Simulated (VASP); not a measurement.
CoO, 4 atoms in the cell. The structure is cubic, space group Pm-3m (No. 221). Conventional cell: a = 2.571 Å, b = 2.571 Å, c = 2.571 Å, α = 90.00°, β = 90.00°, γ = 90.00°. Co (site symmetry m-3m) has 8 O at 2.23 Å and 6 Co at 2.57 Å within 2.9 Å. Within 2.9 Å of O (site symmetry m-3m) lie 8 Co at 2.23 Å and 6 O at 2.57 Å. 

```yaml
Program: VASP 6.6.1
Task: single point
Functional: LDA
Potentials_or_basis: VASP PAW LDA potentials, release 64 (Co, O)
Cutoff: 600 eV
k_mesh: 7 × 7 × 7
Occupations: gaussian, width 0.05 eV
Spin: collinear spin, ferromagnetic start
Starting_moments: "[3.0, 3.0, 0.0, 0.0] μB"
Hubbard_terms: Co d U = 1.0 eV
Dipole_correction: no
Further_INCAR_settings: ALGO = Normal; EDIFF = 1e-06; NBANDS = 27
```

Potentials or basis: VASP PAW LDA potentials, release 64 (Co, O).

Run with:

```bash
$ cat potpaw_LDA.64/Co/POTCAR potpaw_LDA.64/O/POTCAR > POTCAR
$ mpirun -np 1 vasp_std > vasp.out
```

Hardware: 1 thread of Intel(R) Xeon(R) Processor (Emerald Rapids) (shared host).

Task: Estimate the wall time of this run.

Result: Run time: 99 s on 1 thread of Intel(R) Xeon(R) Processor (Emerald Rapids), with other jobs on the host, peak memory 0.19 GiB. Counts: scf iterations 17, k points 20.
